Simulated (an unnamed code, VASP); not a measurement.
## W3N2: VASP beside the unnamed code

```
W N
1.0
     1.40500    0.81117    8.39892
    -1.40500    0.81117    8.39892
     0.00000   -1.62235    8.39892
W N
3 2
Direct
  0.00000 0.00000 0.00000
  0.21568 0.21568 0.21568
  0.78432 0.78432 0.78432
  0.39336 0.39336 0.39336
  0.60664 0.60664 0.60664
```

Alike in both runs: functional PBE; k mesh 6 × 6 × 6; occupations gaussian, width 0.1 eV; no spin polarisation.

The unnamed code relaxed the structure, and its values are those at the end. VASP's run is a single point on that final structure, the one shown.

|  | VASP | unnamed code |
| --- | --- | --- |
| version | VASP 6.6.1 | unnamed code |
| potentials or method | VASP PAW PBE potentials, release 64 (W_sv, N_h) | scalar-relativistic, plane waves, PAW |
| plane-wave cutoff (eV) | 1330 | 420 |
| valence electrons in the cell | 52 | 52 |

```tsv
	VASP	unnamed code	unnamed code less VASP
gap on the k mesh at the Fermi level (eV)	none	none	-
pressure (GPa)	1.5	0.1	-1.37
rms of the force components (eV/Å)	0.027	0.003	-0.0235
```

A gap of «none» marks a metal or a gap that the smearing closes. The functional is the same, so the differences come from potentials, cutoffs and numerics.

The k mesh is coarse, so the values compare programs but aren't converged. Spin-orbit coupling is off throughout.

Time and hardware:

|  | VASP | unnamed code |
| --- | --- | --- |
| wall time | not given | 129 s |
| run on | 1 core | 1 thread |
| processor | Intel Xeon 6975P-C (Granite Rapids) | Intel Xeon at 2.5 GHz (Skylake/Cascade Lake) |
| launch command | `mpirun -np 1 vasp_std > vasp.out` | `dft run input.yaml --threads 1 --pin off --max-ram 2560MiB --backend cpu --events-out ev --progress --plain --runs-dir out` |

Each time is that of a single run on a shared host, so it is rough. The unnamed code's time covers its whole relaxation, of 12 steps. The unnamed code was a development build.
